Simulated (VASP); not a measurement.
# NbSiB3 (Pm-3m) in VASP: further runs

NbSiB3 is run at these levels: PBE; tasks: single point, relaxation of cell and atoms.

Everything below comes from runs of VASP 6.6.1. Logs are shortened: lines on timing, memory, paths and dates and some standing lists are left out, and cuts for length are marked.

**1. The cell of the first run**

Symmetry: Pm-3m, No. 221, cubic system. Conventional cell: a = 3.852 Å, b = 3.852 Å, c = 3.852 Å, α = 90.00°, β = 90.00°, γ = 90.00°. Nb (site symmetry m-3m) has 12 B at 2.72 Å and 8 Si at 3.34 Å within 3.6 Å. Si (site symmetry m-3m) has 6 B at 1.93 Å within 2.6 Å. B (site symmetry 4/mmm) has 2 Si at 1.93 Å within 2.6 Å.

**2. Single point, PBE**

INCAR

```
PREC     = Accurate       # precision mode
ENCUT    = 500            # plane-wave cutoff, eV
EDIFF    = 1E-6           # SCF threshold, eV
ISMEAR   = 0              # smearing method
SIGMA    = 0.1            # smearing width, eV
LREAL    = F              # projectors in reciprocal space
LASPH    = T              # aspherical terms in the spheres
NELM     = 120            # most SCF steps
ALGO     = Normal         # electronic algorithm
ISIF     = 2              # what is computed and relaxed
LWAVE    = F              # write WAVECAR
LCHARG   = T              # write CHGCAR
GGA      = PE             # functional
LELF     = T              # ELF
LVHAR    = T            
NBANDS   = 21             # bands
GGA_COMPAT= F
```

KPOINTS

```
regular mesh
0
Gamma
  6 6 6
```

POSCAR

```
NbSiB3
1.0
    3.8523788139      0.0000000000      0.0000000000
    0.0000000000      3.8523788139      0.0000000000
    0.0000000000      0.0000000000      3.8523788139
Nb Si B
1 1 3
Direct
    0.0000000000      0.0000000000      0.0000000000
    0.5000000000      0.5000000000      0.5000000000
    0.5000000000      0.0000000000      0.5000000000
    0.0000000000      0.5000000000      0.5000000000
    0.5000000000      0.5000000000      0.0000000000
```

Potentials or basis: VASP PAW PBE potentials, release 64 (Nb_sv, Si, B).

Launch:

```sh
$ cat potpaw_PBE.64/Nb_sv/POTCAR potpaw_PBE.64/Si/POTCAR potpaw_PBE.64/B/POTCAR > POTCAR
$ mpirun -np 1 vasp_std > vasp.out
```

OUTCAR:

```text
PREC = Accurate
   ENCUT = 500
   EDIFF = 1E-6
   ISMEAR = 0
   LREAL = F
   LASPH = T
   NELM = 120
   ISIF = 2
   GGA = PE

 ion  position               nearest neighbor table
   1  0.000  0.000  0.000-
   2  0.500  0.500  0.500-   3 1.93   4 1.93   5 1.93   5 1.93   3 1.93   4 1.93
   3  0.500  0.000  0.500-   2 1.93   2 1.93
   4  0.000  0.500  0.500-   2 1.93   2 1.93
   5  0.500  0.500  0.000-   2 1.93   2 1.93

  LATTYP: Found a simple cubic cell.
 ALAT       =     3.8523788139

  Lattice vectors:

 A1 = (   3.8523788139,   0.0000000000,   0.0000000000)
 A2 = (   0.0000000000,   3.8523788139,   0.0000000000)
 A3 = (   0.0000000000,   0.0000000000,   3.8523788139)

Analysis of symmetry for initial positions (statically):
=====================================================================
 Subroutine PRICEL returns:
 Original cell was already a primitive cell.

 Routine SETGRP: Setting up the symmetry group for a
 simple cubic supercell.

 Subroutine GETGRP returns: Found 48 space group operations
 (whereof 48 operations were pure point group operations)
 out of a pool of 48 trial point group operations.

The static configuration has the point symmetry O_h .

Analysis of symmetry for dynamics (positions and initial velocities):
=====================================================================
 Subroutine PRICEL returns:
 Original cell was already a primitive cell.

 Routine SETGRP: Setting up the symmetry group for a
 simple cubic supercell.

 Subroutine GETGRP returns: Found 48 space group operations
 (whereof 48 operations were pure point group operations)
 out of a pool of 48 trial point group operations.

The dynamic configuration has the point symmetry O_h .

 Subroutine INISYM returns: Found 48 space group operations
 (whereof 48 operations are pure point group operations),
 and found     1 'primitive' translations

----------------------------------------------------------------------------------------

                                     Primitive cell

  volume of cell :      57.1725

  direct lattice vectors                    reciprocal lattice vectors
[... 83 lines left out ...]
   LNONCOLLINEAR =      F non collinear calculations
   LSORBIT =      F    spin-orbit coupling
   LASPH  =      T    aspherical Exc in radial PAW
   ENCUT  =  500.0 eV  36.75 Ry    6.06 a.u.   7.02  7.02  7.02*2*pi/ulx,y,z
   NELM   =    120;   NELMIN=  2; NELMDL= -5     # of ELM steps
   EDIFF  = 0.1E-05   stopping-criterion for ELM
   LREAL  =      F    real-space projection
   EDIFFG = 0.1E-04   stopping-criterion for IOM
   NSW    =      0    number of steps for IOM
   IBRION =     -1    ionic relax: 0-MD 1-quasi-New 2-CG
   NFREE  =      0    steps in history (QN), initial steepest desc. (CG)
   ISIF   =      2    stress and relaxation
   ISYM   =      2    0-nonsym 1-usesym 2-fastsym
   POTIM  = 0.5000    time-step for ionic-motion
   TEBEG  =    0.0;   TEEND  =   0.0 temperature during run
   PSTRESS=    0.0 pullay stress
   NELECT =      26.0000    total number of electrons
   NUPDOWN=      -1.0000    fix difference up-down
   EMIN   =  10.00;   EMAX   =-10.00  energy-range for DOS
   EFERMI =   0.00;   METHOD = LEGACY
   ISMEAR =     0;   SIGMA  =   0.10  broadening in eV -4-tet -1-fermi 0-gaus
   EFERMI_NEDOS =   21; number of points for ismear=-14 and -15
   IALGO  =     38    algorithm
   IMIX   =      4    mixing-type and parameters
     AMIX     =   0.40;   BMIX     =  1.00
     AMIX_MAG =   1.60;   BMIX_MAG =  1.00
  volume/ion in A,a.u.               =      11.43        77.16
  Fermi-wavevector in a.u.,A,eV,Ry     =   1.258936  2.379044 21.564141  1.584920
  Thomas-Fermi vector in A             =   2.392521
   LORBIT       =      0    0 simple, 1 ext, 2 COOP (PROOUT), +10 PAW based schemes
   GGA     = PE    functional components
   LHFCALC =     F    Hartree Fock is set to
   AEXX    =    0.0000 exact exchange contribution
   IVDW    =     0    specifies the selected vdW correction
   LEPSILON=     F    determine dielectric tensor
   LRPA    =     F    only Hartree local field effects (RPA)
 non-spin polarized calculation
 Gauss-broadening in eV      SIGMA  =   0.10
  energy-cutoff  :      500.00
  volume of cell :       57.17
 maximum number of plane-waves:      1472
   NGX = 15   NGY = 15   NGZ = 15

 number of electron      25.9999997 magnetization

 Free energy of the ion-electron system (eV)
  ---------------------------------------------------
  ext. energy  EPLUGINS =         0.00000000
  ---------------------------------------------------
  free energy    TOTEN  =       -29.34078458 eV

  energy without entropy =      -29.33386036  energy(sigma->0) =      -29.33732247

 E-fermi :   8.9413     XC(G=0): -11.6428

 val. band max:        8.9138111715   @ k =   0.5000   0.3333   0.0000
 cond. band min:       8.9676511447   @ k =   0.5000   0.0000   0.0000
 fundamental gap:      0.0538399732
 Fermi energy:         8.9412941356

 k-point     1 :       0.0000    0.0000    0.0000
  band No.  band energies     occupation
      1     -47.2086      2.00000
      2     -23.1917      2.00000
      3     -23.1917      2.00000
      4     -23.1917      2.00000
      5      -4.9437      2.00000
      6       2.9924      2.00000
[... 469 lines left out ...]
     20      14.1413      0.00000
     21      14.1413      0.00000

------------------------ aborting loop because EDIFF is reached ----------------------------------------

  FORCE on cell =-STRESS in cart. coord.  units (eV):
  Direction    XX          YY          ZZ          XY          YZ          ZX
  --------------------------------------------------------------------------------------
  -------------------------------------------------------------------------------------
  Total       -0.0169224     -0.0169224     -0.0169224     -0.0000000     -0.0000000      0.0000000
  in kB       -0.4742253     -0.4742253     -0.4742253     -0.0000000     -0.0000000      0.0000000
  external PRESSURE =      -0.4742253 kB  Pullay stress =       0.0000000 kB

 VOLUME and BASIS-vectors are now :
 -----------------------------------------------------------------------------
  energy-cutoff  :      500.00
  volume of cell :       57.17
      direct lattice vectors                 reciprocal lattice vectors
     3.852378814  0.000000000  0.000000000     0.259579872  0.000000000  0.000000000
     0.000000000  3.852378814  0.000000000     0.000000000  0.259579872  0.000000000
     0.000000000  0.000000000  3.852378814     0.000000000  0.000000000  0.259579872

 POSITION                                       TOTAL-FORCE (eV/Angst)
 -----------------------------------------------------------------------------------
      0.00000      0.00000      0.00000         0.000000      0.000000      0.000000
      1.92619      1.92619      1.92619         0.000000      0.000000      0.000000
      1.92619      0.00000      1.92619         0.000000      0.000000      0.000000
      0.00000      1.92619      1.92619         0.000000      0.000000      0.000000
      1.92619      1.92619      0.00000         0.000000      0.000000      0.000000
 -----------------------------------------------------------------------------------
    total drift:                               -0.000000     -0.000000      0.000000

  FREE ENERGIE OF THE ION-ELECTRON SYSTEM (eV)
  ---------------------------------------------------
  free  energy   TOTEN  =       -29.3407845809 eV

  energy  without entropy=      -29.3338603633  energy(sigma->0) =      -29.33732247
```

Run time: 21 s. Hardware: 1 thread of Intel Xeon 8259CL, shared host; peak memory 0.17 GiB.

Results:

```
Free energy            : -29.3408 eV
Pressure               : 0.0 GPa
Band gap on the k mesh : zero (band 13 reaches 9.86 eV, above the bottom of band 14 at 8.13 eV)
```

**3. Relaxation of cell and atoms, PBE**

This run uses another cell than the first one, of 10.03 Å³/atom, 0.877 times its volume.

INCAR

```
SYSTEM = NbSiB3
PREC = Accurate
ENCUT = 500
EDIFF = 1E-7
ISMEAR = 0
SIGMA = 0.1
LREAL = .FALSE.
LASPH = .TRUE.
NELM = 120
ALGO = Normal
ISIF = 3
LWAVE = .FALSE.
LCHARG = .FALSE.
GGA = PE
IBRION = 2
NSW = 90
EDIFFG = -0.04
GGA_COMPAT = .FALSE.
NELMIN = 4
```

KPOINTS

```
regular mesh
0
G
  6 6 6
  0 0 0
```

Changes to POSCAR since step 2:

```diff
@@ -2,5 +2,5 @@
 1.0
-    3.8523788139      0.0000000000      0.0000000000
-    0.0000000000      3.8523788139      0.0000000000
-    0.0000000000      0.0000000000      3.8523788139
+    3.6876745800      0.0000000000      0.0000000000
+    0.0000000000      3.6876745800      0.0000000000
+    0.0000000000      0.0000000000      3.6876745800
 Nb Si B
```

Potentials or basis: VASP PAW PBE potentials, release 64 (Nb_sv, Si, B).

Launch:

```sh
$ cat potpaw_PBE.64/Nb_sv/POTCAR potpaw_PBE.64/Si/POTCAR potpaw_PBE.64/B/POTCAR > POTCAR
$ mpirun -np 1 vasp_std > vasp.out
```

Wall time 84 s (1 thread of Intel Xeon 8259CL, shared host); peak memory 0.17 GiB.

The run converged. Its results:

| Property | Result |
| --- | --- |
| Free energy | -29.3367 eV |
| Relaxed volume | 11.44 Å³/atom |
| Relaxed cell | a = 3.853 Å, b = 3.853 Å, c = 3.853 Å, α = 90.00°, β = 90.00°, γ = 90.00° |
| Space group after relaxing (to 0.05 Å) | Pm-3m (No. 221) |
| Energy gained by relaxing | 101.3 meV/atom |
| Ionic steps | 3 |
| Pressure after relaxing | -0.1 GPa |
| Band gap on the k mesh | zero (band 13 reaches 9.86 eV, above the bottom of band 14 at 8.13 eV) |

The path:
```csv
step,energy change (eV),largest force (eV/Å),pressure (GPa),volume (Å³)
1,0.0000,0.0000,25.79,50.15
2,-0.2762,0.0000,-12.00,62.80
3,-0.5065,0.0000,-0.06,57.18
```

Final structure:
```cif
data_structure
_symmetry_space_group_name_H-M 'P 1'
_symmetry_Int_Tables_number 1
_cell_length_a 3.8526
_cell_length_b 3.8526
_cell_length_c 3.8526
_cell_angle_alpha 90.000
_cell_angle_beta 90.000
_cell_angle_gamma 90.000
_cell_volume 57.18
loop_
_atom_site_label
_atom_site_type_symbol
_atom_site_fract_x
_atom_site_fract_y
_atom_site_fract_z
_atom_site_occupancy
Nb1 Nb 0.00000 0.00000 0.00000 1
Si1 Si 0.50000 0.50000 0.50000 1
B1 B 0.50000 0.00000 0.50000 1
B2 B 0.00000 0.50000 0.50000 1
B3 B 0.50000 0.50000 0.00000 1
```

Levels at points of the mesh, in eV from the Fermi level:
| k point | band 9 | band 10 | band 11 | band 12 | band 13 | band 14 | band 15 | band 16 | band 17 |
| --- | --- | --- | --- | --- | --- | --- | --- | --- | --- |
| (0.00, 0.00, 0.00) | -5.46 | -5.46 | -0.24 | -0.24 | -0.24 | -0.07 | 1.09 | 1.09 | 2.91 |
| (0.50, 0.00, 0.00) | -3.86 | -3.29 | -1.70 | -0.75 | -0.75 | -0.19 | -0.19 | 0.03 | 0.10 |
| (0.50, 0.50, 0.00) | -4.43 | -3.07 | -2.98 | -2.98 | 0.48 | 0.89 | 1.00 | 1.00 | 1.80 |
| (0.50, 0.50, 0.50) | -4.28 | -4.28 | -4.28 | 0.92 | 0.92 | 1.63 | 1.63 | 1.63 | 1.80 |
